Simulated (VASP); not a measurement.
The system is Sn.

```xyz
2
Lattice="3.4030 0.0000 0.0000 -1.7015 2.9471 0.0000 0.0000 0.0000 5.5192" Properties=species:S:1:pos:R:3 pbc="T T T"
Sn    0.0000    1.9647    1.3798
Sn    1.7015    0.9824    4.1394
```

This isn't the form of Sn at room conditions, which is tetragonal (white tin).

| Item | Value |
| --- | --- |
| Program | VASP 6.6.1 |
| Task | relaxation of cell and atoms |
| Functional | PBE |
| Potentials or basis | VASP PAW PBE potentials, release 64 (Sn_d) |
| Cutoff | 600 eV |
| k mesh | 15 × 15 × 8 |
| Occupations | gaussian, width 0.1 eV |
| Spin | no spin polarisation |

At the start: pressure 0.1 GPa; volume 27.68 Å³/atom.

Q: Where does the relaxation end?

A: Over 7 steps the energy falls by 5.1 meV/atom and the volume is 27.74 Å³/atom (+0.3 %); space group P6_3/mmc (No. 194, to 0.1 Å) before and after.

Step by step:
```
step  energy change (eV)  largest force (eV/Å)  pressure (GPa)  volume (Å³)
   1              0.0000                0.0000            0.15        55.35
   2             -0.0075                0.0000           -0.01        55.55
   3             -0.0100                0.0000           -0.17        55.74
   4             -0.0100                0.0000           -0.19        55.73
   5             -0.0100                0.0000           -0.21        55.73
   6             -0.0102                0.0000            0.10        55.39
   7             -0.0102                0.0000            0.03        55.49
```

Final structure:
```yaml
crystal:
  lattice:
    - [3.36319, 0.00000, 0.00000]
    - [-1.68159, 2.91261, 0.00000]
    - [0.00000, 0.00000, 5.66471]
  atoms:
    - { symbol: Sn, position: [0.33333, 0.66667, 0.25000] }
    - { symbol: Sn, position: [0.66667, 0.33333, 0.75000] }
```

Timing: the PBE cell relaxation behind this (2 atoms in its input) took 19 min of wall time on one MPI rank of AMD EPYC 7R43 (Zen 3). Command: `mpirun -np 1 vasp_std > vasp.out`. The host was shared with other jobs.
